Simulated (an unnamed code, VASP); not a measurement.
One calculation of BaSrAl4, two programs

```
CELL_PARAMETERS angstrom
0.00000 4.11433 4.11433
4.11433 0.00000 4.11433
4.11433 4.11433 0.00000
ATOMIC_POSITIONS crystal
Ba 0.00000 0.00000 0.00000
Sr 0.75000 0.75000 0.75000
Al 0.87472 0.37509 0.37509
Al 0.37509 0.37509 0.37509
Al 0.37509 0.87472 0.37509
Al 0.37509 0.37509 0.87472
```

Change from the starting cell: species swapped into the HfZrV4 type (F-43m, No. 216).

Alike in both runs: task relaxation of cell and atoms; functional PBE; k mesh 8 × 8 × 8; occupations gaussian, width 0.1 eV; no spin polarisation.

```csv
,VASP,unnamed code
version,VASP 6.6.1,unnamed code
potentials or method,"VASP PAW PBE potentials, release 64 (Ba_sv, Sr_sv, Al)","scalar-relativistic, plane waves, PAW"
plane-wave cutoff (eV),600,420
valence electrons in the cell,32,32
```

The unnamed code gave:

- gap on the k mesh at the Fermi level, each at its own relaxed structure (eV): none
- relaxed volume (Å³/atom): 24.74
- relaxed length of the cell vector where the two differ most in proportion (Å): 5.943

Which values does VASP return?

gap on the k mesh at the Fermi level, each at its own relaxed structure (eV): none; relaxed volume (Å³/atom): 24.88; relaxed length of the cell vector where the two differ most in proportion (Å): 5.954.

A gap of «none» marks a metal or a gap that the smearing closes.

Spin-orbit coupling is off throughout.

Time and hardware:

- unnamed code: 35 s of wall time on 1 thread of an Intel Xeon Platinum 8375C (Ice Lake), started by `dft run input.yaml --threads 1 --pin off --max-ram 2048MiB --backend cpu --events-out ev --progress --plain --runs-dir out`.

Each time is that of a single run on a shared host, so it is rough. The unnamed code's time covers its whole relaxation, of 4 steps. The unnamed code was a development build.
